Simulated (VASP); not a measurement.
# Ge (P6/mmm) in VASP: notebook

The runs below take Ge through single point, relaxation of cell and atoms, with PBE.

Everything below comes from runs of VASP 6.6.1. Logs are shortened: lines on timing, memory, paths and dates and some standing lists are left out, and cuts for length are marked.

## (1) The cell of the first run

It takes space group P6/mmm (No. 191, hexagonal). The conventional cell has a = 3.769 Å, b = 3.769 Å, c = 2.331 Å, α = 90.00°, β = 90.00°, γ = 120.00°. Ge (site symmetry 6/mmm) has 14 Ge at 2.33 to 2.47 Å within 3.1 Å. Within 2.9 Å of Ge (site symmetry -6m2) lie 11 Ge at 2.18 to 2.47 Å.

This isn't the form of Ge at room conditions, which is diamond.

## (2) Single point, PBE

Input file INCAR:

```
ALGO = Normal ; EDIFF = 1E-6
ENCUT = 500 ; GGA = PE
GGA_COMPAT = F ; ISIF = 2
ISMEAR = 0 ; LASPH = T
LCHARG = F ; LREAL = F
LWAVE = F ; NBANDS = 28
NELM = 120 ; PREC = Accurate
SIGMA = 0.1
```

Input file KPOINTS:

```
k-points
0
Gamma
  6 6 8
```

Input file POSCAR:

```
Ge
1.0
    3.7685868210      0.0000000000      0.0000000000
   -1.8842934105      3.2636919233      0.0000000000
    0.0000000000      0.0000000000      2.3306483036
Ge
3
Direct
    0.0000000000      0.0000000000      0.0000000000
    0.3333333333      0.6666666667      0.5000000000
    0.6666666667      0.3333333333      0.5000000000
```

Potentials or basis: VASP PAW PBE potentials, release 64 (Ge_d).

Started as:

```sh
> cat potpaw_PBE.64/Ge_d/POTCAR > POTCAR
> mpirun -np 1 vasp_std > vasp.out
```

OUTCAR:

```text
EDIFF = 1E-6
   ENCUT = 500
   GGA = PE
   ISIF = 2
   ISMEAR = 0
   LASPH = T
   LREAL = F
   NELM = 120
   PREC = Accurate

 ion  position               nearest neighbor table
   1  0.000  0.000  0.000-   2 2.47   3 2.47   2 2.47   3 2.47   2 2.47   2 2.47   3 2.47   3 2.47
                             3 2.47   3 2.47   2 2.47   2 2.47
   2  0.333  0.667  0.500-   3 2.18   3 2.18   3 2.18   1 2.47   1 2.47   1 2.47   1 2.47   1 2.47
                             1 2.47
   3  0.667  0.333  0.500-   2 2.18   2 2.18   2 2.18   1 2.47   1 2.47   1 2.47   1 2.47   1 2.47
                             1 2.47

  LATTYP: Found a hexagonal cell.
 ALAT       =     3.7685868210
 C/A-ratio  =     0.6184409208

  Lattice vectors:

 A1 = (   3.7685868210,   0.0000000000,   0.0000000000)
 A2 = (  -1.8842934105,   3.2636919233,   0.0000000000)
 A3 = (   0.0000000000,   0.0000000000,   2.3306483036)

Analysis of symmetry for initial positions (statically):
=====================================================================
 Subroutine PRICEL returns:
 Original cell was already a primitive cell.

 Routine SETGRP: Setting up the symmetry group for a
 hexagonal supercell.

 Subroutine GETGRP returns: Found 24 space group operations
 (whereof 24 operations were pure point group operations)
 out of a pool of 24 trial point group operations.

The static configuration has the point symmetry D_6h.

Analysis of symmetry for dynamics (positions and initial velocities):
=====================================================================
 Subroutine PRICEL returns:
 Original cell was already a primitive cell.

 Routine SETGRP: Setting up the symmetry group for a
 hexagonal supercell.

 Subroutine GETGRP returns: Found 24 space group operations
 (whereof 24 operations were pure point group operations)
 out of a pool of 24 trial point group operations.

The dynamic configuration has the point symmetry D_6h.

 Subroutine INISYM returns: Found 24 space group operations
 (whereof 24 operations are pure point group operations),
 and found     1 'primitive' translations

----------------------------------------------------------------------------------------

                                     Primitive cell

  volume of cell :      28.6658

  direct lattice vectors                    reciprocal lattice vectors
     3.768586821  0.000000000  0.000000000     0.265351456  0.153200735  0.000000000
    -1.884293410  3.263691923  0.000000000     0.000000000  0.306401469  0.000000000
     0.000000000  0.000000000  2.330648304     0.000000000  0.000000000  0.429065165

  length of vectors
     3.768586821  3.768586821  2.330648304     0.306401469  0.306401469  0.429065165

  position of ions in fractional coordinates (direct lattice)
     0.000000000  0.000000000  0.000000000
     0.333333333  0.666666667  0.500000000
     0.666666667  0.333333333  0.500000000

  ion indices of the primitive-cell ions
   primitive index   ion index
                 1           1
                 2           2
                 3           3

----------------------------------------------------------------------------------------

 KPOINTS: k-points

Automatic generation of k-mesh.
 Grid dimensions read from file:
 generate k-points for:    6    6    8

 Generating k-lattice:

  Cartesian coordinates                     Fractional coordinates (reciprocal lattice)
     0.044225243  0.025533456  0.000000000     0.166666667  0.000000000  0.000000000
     0.000000000  0.051066912  0.000000000     0.000000000  0.166666667  0.000000000
     0.000000000  0.000000000  0.053633146     0.000000000  0.000000000  0.125000000

  Length of vectors
     0.051066912  0.051066912  0.053633146

  Shift w.r.t. Gamma in fractional coordinates (k-lattice)
     0.000000000  0.000000000  0.000000000

 Subroutine IBZKPT returns following result:
 ===========================================

 Found     35 irreducible k-points:

 Following reciprocal coordinates:
            Coordinates               Weight
  0.000000  0.000000  0.000000      1.000000
  0.166667  0.000000  0.000000      6.000000
  0.333333  0.000000  0.000000      6.000000
  0.500000  0.000000  0.000000      3.000000
  0.166667  0.166667  0.000000      6.000000
  0.333333  0.166667  0.000000     12.000000
[... 16 lines left out ...]
  0.166667  0.000000  0.375000     12.000000
  0.333333  0.000000  0.375000     12.000000
 [... further k-points ...]
   k-points           NKPTS =     35   k-points in BZ     NKDIM =     35   number of bands    NBANDS=     28
   number of dos      NEDOS =    301   number of ions     NIONS =      3
   total plane-waves  NPLWV =  14112
   dimension x,y,z NGX =    28 NGY =   28 NGZ =   18
   dimension x,y,z NGXF=    56 NGYF=   56 NGZF=   36
   ions per type =               3
   NGX,Y,Z   is equivalent  to a cutoff of  12.35, 12.35, 12.84 a.u.
   NGXF,Y,Z  is equivalent  to a cutoff of  24.70, 24.70, 25.68 a.u.
 SYSTEM =  unknown system
   PREC   = accura    normal or accurate (medium, high low for compatibility)
   ISTART =      0    job   : 0-new  1-cont  2-samecut
   ICHARG =      2    charge: 1-file 2-atom 10-const
   ISPIN  =      1    spin polarized calculation?
   LNONCOLLINEAR =      F non collinear calculations
   LSORBIT =      F    spin-orbit coupling
   LASPH  =      T    aspherical Exc in radial PAW
   ENCUT  =  500.0 eV  36.75 Ry    6.06 a.u.   6.87  6.87  4.25*2*pi/ulx,y,z
   NELM   =    120;   NELMIN=  2; NELMDL= -5     # of ELM steps
   EDIFF  = 0.1E-05   stopping-criterion for ELM
   LREAL  =      F    real-space projection
   EDIFFG = 0.1E-04   stopping-criterion for IOM
   NSW    =      0    number of steps for IOM
   IBRION =     -1    ionic relax: 0-MD 1-quasi-New 2-CG
   NFREE  =      0    steps in history (QN), initial steepest desc. (CG)
   ISIF   =      2    stress and relaxation
   ISYM   =      2    0-nonsym 1-usesym 2-fastsym
   POTIM  = 0.5000    time-step for ionic-motion
   TEBEG  =    0.0;   TEEND  =   0.0 temperature during run
   PSTRESS=    0.0 pullay stress
   NELECT =      42.0000    total number of electrons
   NUPDOWN=      -1.0000    fix difference up-down
   EMIN   =  10.00;   EMAX   =-10.00  energy-range for DOS
   EFERMI =   0.00;   METHOD = LEGACY
   ISMEAR =     0;   SIGMA  =   0.10  broadening in eV -4-tet -1-fermi 0-gaus
   EFERMI_NEDOS =   21; number of points for ismear=-14 and -15
   IALGO  =     38    algorithm
   IMIX   =      4    mixing-type and parameters
     AMIX     =   0.40;   BMIX     =  1.00
     AMIX_MAG =   1.60;   BMIX_MAG =  1.00
  volume/ion in A,a.u.               =       9.56        64.48
  Fermi-wavevector in a.u.,A,eV,Ry     =   1.859387  3.513732 47.039694  3.457320
  Thomas-Fermi vector in A             =   2.907628
   LORBIT       =      0    0 simple, 1 ext, 2 COOP (PROOUT), +10 PAW based schemes
   GGA     = PE    functional components
   LHFCALC =     F    Hartree Fock is set to
   AEXX    =    0.0000 exact exchange contribution
   IVDW    =     0    specifies the selected vdW correction
   LEPSILON=     F    determine dielectric tensor
   LRPA    =     F    only Hartree local field effects (RPA)
 non-spin polarized calculation
 Gauss-broadening in eV      SIGMA  =   0.10
  energy-cutoff  :      500.00
  volume of cell :       28.67
 maximum number of plane-waves:       741
 NGX is ok and might be reduce to    28
   NGX = 13   NGY = 13   NGZ =  9

 number of electron      42.0000026 magnetization

 Free energy of the ion-electron system (eV)
  ---------------------------------------------------
  ext. energy  EPLUGINS =         0.00000000
  ---------------------------------------------------
  free energy    TOTEN  =        -1.69186774 eV

  energy without entropy =       -1.68596738  energy(sigma->0) =       -1.68891756

 E-fermi :  17.0436     XC(G=0): -15.1959

 val. band max:       16.8509450310   @ k =   0.1667   0.0000   0.3750
 cond. band min:      17.0484121807   @ k =   0.3333   0.1667   0.2500
 fundamental gap:      0.1974671497
 Fermi energy:        17.0436276575

 k-point     1 :       0.0000    0.0000    0.0000
  band No.  band energies     occupation
      1      -9.5032      2.00000
      2      -9.0759      2.00000
      3      -9.0150      2.00000
      4      -9.0150      2.00000
      5      -8.9472      2.00000
      6      -8.8158      2.00000
[... 20 lines left out ...]
     27      36.4534      0.00000
     28      36.4569      0.00000

 k-point     2 :       0.1667    0.0000    0.0000
  band No.  band energies     occupation
      1      -9.4665      2.00000
      2      -9.1716      2.00000
      3      -9.1219      2.00000
      4      -9.0843      2.00000
      5      -8.9736      2.00000
      6      -8.8781      2.00000
[... 20 lines left out ...]
     27      33.0135      0.00000
     28      34.3721      0.00000

 k-point     3 :       0.3333    0.0000    0.0000
  band No.  band energies     occupation
      1      -9.3833      2.00000
      2      -9.3456      2.00000
      3      -9.2276      2.00000
      4      -9.1468      2.00000
      5      -9.0206      2.00000
      6      -8.9137      2.00000
[... 20 lines left out ...]
     27      29.3885      0.00000
     28      32.0438      0.00000

 k-point     4 :       0.5000    0.0000    0.0000
  band No.  band energies     occupation
      1      -9.4353      2.00000
      2      -9.2766      2.00000
      3      -9.2622      2.00000
      4      -9.2253      2.00000
      5      -9.0359      2.00000
      6      -8.9307      2.00000
[... 578 lines left out ...]
     27      22.8930      0.00000
     28      22.8930      0.00000

 k-point    23 :       0.1667    0.0000    0.3750
  band No.  band energies     occupation
      1      -9.3286      2.00000
      2      -9.3059      2.00000
      3      -9.2352      2.00000
      4      -9.2350      2.00000
      5      -8.9737      2.00000
      6      -8.9288      2.00000
[... 20 lines left out ...]
     27      24.8005      0.00000
     28      24.9472      0.00000

 k-point    24 :       0.3333    0.0000    0.3750
  band No.  band energies     occupation
      1      -9.3370      2.00000
      2      -9.3252      2.00000
      3      -9.1876      2.00000
      4      -9.1316      2.00000
      5      -9.0466      2.00000
      6      -8.9100      2.00000
[... 20 lines left out ...]
     27      27.1422      0.00000
     28      28.0788      0.00000

 [... further k-points ...]

------------------------ aborting loop because EDIFF is reached ----------------------------------------

  FORCE on cell =-STRESS in cart. coord.  units (eV):
  Direction    XX          YY          ZZ          XY          YZ          ZX
  --------------------------------------------------------------------------------------
  -------------------------------------------------------------------------------------
  Total       42.6617544     42.6617544     36.6548553      0.0000000      0.0000000     -0.0000000
  in kB     2384.4315981   2384.4315981   2048.6966957      0.0000000      0.0000000     -0.0000000
  external PRESSURE =    2272.5199640 kB  Pullay stress =       0.0000000 kB

 VOLUME and BASIS-vectors are now :
 -----------------------------------------------------------------------------
  energy-cutoff  :      500.00
  volume of cell :       28.67
      direct lattice vectors                 reciprocal lattice vectors
     3.768586821  0.000000000  0.000000000     0.265351456  0.153200735  0.000000000
    -1.884293410  3.263691923  0.000000000     0.000000000  0.306401469  0.000000000
     0.000000000  0.000000000  2.330648304     0.000000000  0.000000000  0.429065165

 POSITION                                       TOTAL-FORCE (eV/Angst)
 -----------------------------------------------------------------------------------
      0.00000      0.00000      0.00000         0.000000      0.000000      0.000000
     -0.00000      2.17579      1.16532         0.000000     -0.000000      0.000000
      1.88429      1.08790      1.16532        -0.000000      0.000000     -0.000000
 -----------------------------------------------------------------------------------
    total drift:                                0.000000      0.000000     -0.000000

  FREE ENERGIE OF THE ION-ELECTRON SYSTEM (eV)
  ---------------------------------------------------
  free  energy   TOTEN  =        -1.6918677388 eV

  energy  without entropy=       -1.6859673809  energy(sigma->0) =       -1.68891756
```

Run time: 18 s. Hardware: 1 thread of AMD EPYC 7R13 (Zen 3), shared host; peak memory 0.12 GiB.

What came out:

* Free energy: -1.6919 eV
* Pressure: 227.3 GPa
* Band gap on the k mesh: zero (bands 21 and 22 overlap by 9.77 eV)

Caveat: the stress differs along the axes, from 205 to 238 GPa.

(Continued in part 2 of 2.)

The gap in the log of VASP goes by the Fermi energy; the results here count the filled bands.